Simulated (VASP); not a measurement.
Input of a VASP 6.6.1 run:

Contents of INCAR:

```
SYSTEM = Hf8AlO16
  PREC = Accurate
  ENCUT = 520
  EDIFF = 1E-6
  ISMEAR = -1
  SIGMA = 0.01
  LREAL = .FALSE.
  LASPH = .TRUE.
  NELM = 120
  ALGO = Normal
  ISIF = 2
  LWAVE = .FALSE.
  LCHARG = .TRUE.
  LELF = .TRUE.
  LVHAR = .TRUE.
  NELECT = 178.0
  NBANDS = 108
  GGA_COMPAT = .FALSE.
```

KPOINTS

```
Automatic mesh
0
Gamma
  1 1 1
  0.25 0.25 0.25
```

POSCAR

```
Hf8AlO16
1.0
   -0.8929106187      5.2124939765      5.2775973300
    4.2687115496      0.0000000000      5.2725637241
    5.1616221682      5.2124939765     -0.0050336059
Hf O Al
8 16 1
Direct
    0.4588939691      0.2543882876      0.0067204439
    0.9168591090      0.7810265863      0.5322422260
    0.0074068757      0.7896257210      0.9201667049
    0.5169283050      0.2975552399      0.4291342375
    0.0480473723      0.2326588345      0.4947210784
    0.5606302873      0.7243878555      0.9952880984
    0.4902685008      0.7265464676      0.5516944932
    0.9950164224      0.2260412093      0.0450028206
    0.1311719879      0.8499038098      0.5974855407
    0.6766835576      0.3075585382      0.0908228899
    0.1120452660      0.4417256614      0.1479549592
    0.5982400486      0.9269076685      0.6361131036
    0.3555486858      0.6728757787      0.8888921554
    0.8668039508      0.1600171662      0.3864220846
    0.3868308838      0.0948498008      0.3672204485
    0.9031237734      0.5839852028      0.8616300326
    0.3028678477      0.0273109070      0.0530446497
    0.7971510196      0.5349375620      0.5542188284
    0.0407996557      0.1178442989      0.8034664386
    0.5808077741      0.6146682440      0.2991871342
    0.1759481199      0.4711270893      0.4888696298
    0.7010861711      0.9664584894      0.9529244078
    0.4504974564      0.3881714411      0.6967576540
    0.9894130924      0.8539095608      0.1970328828
    0.2261884381      0.6035770579      0.2056593766
```

Potentials or basis: VASP PAW LDA potentials, release 64 (Hf_pv, O, Al).

Launch:

```sh
$ cat potpaw_LDA.64/Hf_pv/POTCAR potpaw_LDA.64/O/POTCAR potpaw_LDA.64/Al/POTCAR > POTCAR
$ mpirun -np 1 vasp_std > vasp.out
```

Q: What does it give for the largest force?

A: 0.559 eV/Å.

Forces in eV/Å, atoms in the order of the input:
```
Hf  -0.277 -0.028 -0.153
Hf  -0.113 -0.024 -0.143
Hf  -0.041 -0.149  0.089
Hf  -0.006  0.229  0.131
Hf   0.151  0.217 -0.066
Hf   0.110  0.141  0.303
Hf  -0.059  0.226 -0.040
Hf  -0.107 -0.160 -0.445
O    0.295 -0.084 -0.069
O    0.146  0.028  0.006
O   -0.206  0.134  0.228
O   -0.342  0.104  0.025
O    0.025  0.052 -0.160
O   -0.133  0.053  0.048
O    0.188 -0.091  0.022
O    0.286 -0.024  0.023
O    0.042  0.062  0.319
O   -0.054  0.028  0.262
O    0.051 -0.051 -0.083
O    0.150 -0.409 -0.351
O   -0.119 -0.277 -0.003
O   -0.026 -0.050 -0.109
O    0.000  0.152  0.156
O   -0.020  0.068  0.088
Al   0.059 -0.148 -0.079
```

Caveat: the k points lie up to 0.55 Å⁻¹ apart; the cell carries a net charge on a neutralising background, which shifts energy and pressure.

The LDA single point behind this (25 atoms in its input) took 2 min on one MPI rank of Intel Xeon (Emerald Rapids). The host was shared with other jobs.
